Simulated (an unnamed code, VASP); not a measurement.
**One calculation of Bi2Se3, two programs**

INCAR

```
SYSTEM = Bi2Se3
PREC = Accurate
ENCUT = 500
EDIFF = 1E-7
ISMEAR = -1
SIGMA = 0.05
LREAL = .False.
LASPH = .True.
NELM = 120
ALGO = Normal
ISIF = 3
LWAVE = .False.
LCHARG = .False.
GGA = PS
IVDW = 13
IBRION = 2
NSW = 60
EDIFFG = -0.01
GGA_COMPAT = .False.
NELMIN = 4
KPAR = 8
```

Contents of KPOINTS:

```
regular mesh
0
Gamma
  8 8 8
  0 0 0
```

POSCAR

```
Bi2Se3
1.0
    2.0715000000      1.1959810826      9.5453333333
   -2.0715000000      1.1959810826      9.5453333333
    0.0000000000     -2.3919621653      9.5453333333
Bi Se
2 3
Direct
    0.5992000000      0.5992000000      0.5992000000
    0.4008000000      0.4008000000      0.4008000000
    0.7883000000      0.7883000000      0.7883000000
    0.2117000000      0.2117000000      0.2117000000
    0.0000000000      0.0000000000      0.0000000000
```

File input.yaml:

```yaml
crystal:
  lattice:
    - [2.0715, 1.1959810826, 9.5453333333]
    - [-2.0715, 1.1959810826, 9.5453333333]
    - [0.0, -2.3919621653, 9.5453333333]
  atoms:
    - { symbol: Bi, position: [0.5992, 0.5992, 0.5992] }
    - { symbol: Bi, position: [0.4008, 0.4008, 0.4008] }
    - { symbol: Se, position: [0.7883, 0.7883, 0.7883] }
    - { symbol: Se, position: [0.2117, 0.2117, 0.2117] }
    - { symbol: Se, position: [0.0, 0.0, 0.0] }
hamiltonian:
  xc: pbesol
  pseudopotentials: { kind: paw }
  dispersion: d4
kpoints:
  mp_grid: { grid: [8, 8, 8] }
scf:
  occupations: { method: fermi_dirac, width: 0.05 }
output:
  forces: true
  stress: true
relax:
  f_tol: 0.01
  max_steps: 40
  cell: { stress_tol: 0.05 }
```

Alike in both runs: task relaxation of cell and atoms; functional PBEsol; dispersion D4; k mesh 8 × 8 × 8; occupations fermi-dirac, width 0.05 eV; no spin polarisation.

|  | VASP | unnamed code |
| --- | --- | --- |
| version | VASP 6.6.1 | unnamed code |
| potentials or method | VASP PAW PBE potentials, release 64 (Bi_d, Se) | unnamed-code PAW |
| plane-wave cutoff (eV) | 500 | 420 |
| valence electrons in the cell | 48 | 78 |

The unnamed code gave:

- relaxed volume (Å³/atom): 27.12
- relaxed length of the cell vector where the two differ most in proportion (Å): 9.612

**Question.** Which values does VASP return?

**Answer.** Relaxed volume (Å³/atom): 27.09; relaxed length of the cell vector where the two differ most in proportion (Å): 9.600.

VASP's potentials were made for PBE, not for PBEsol. VASP's potentials hold 48 valence electrons a cell and the unnamed code's 78, so a difference there can come from the potentials and not from the codes.

Spin-orbit coupling is off throughout. Noted on the unnamed code's run: the plane-wave basis is chosen anew once the cell has moved, so the energies of steps on either side of that aren't comparable.

Cost of the runs:

- unnamed code: 36 s of wall time on 2 threads of an Intel Xeon 6975P-C (Granite Rapids), started by `dft run input.yaml --threads 2 --pin off --max-ram 5120MiB --backend cpu --events-out ev --progress --plain --runs-dir out`.

Each run was timed once on a host shared with other jobs, which can slow it. The unnamed code's time covers its whole relaxation, of 7 steps. The unnamed code was a development build. These times show the scale of the cost.
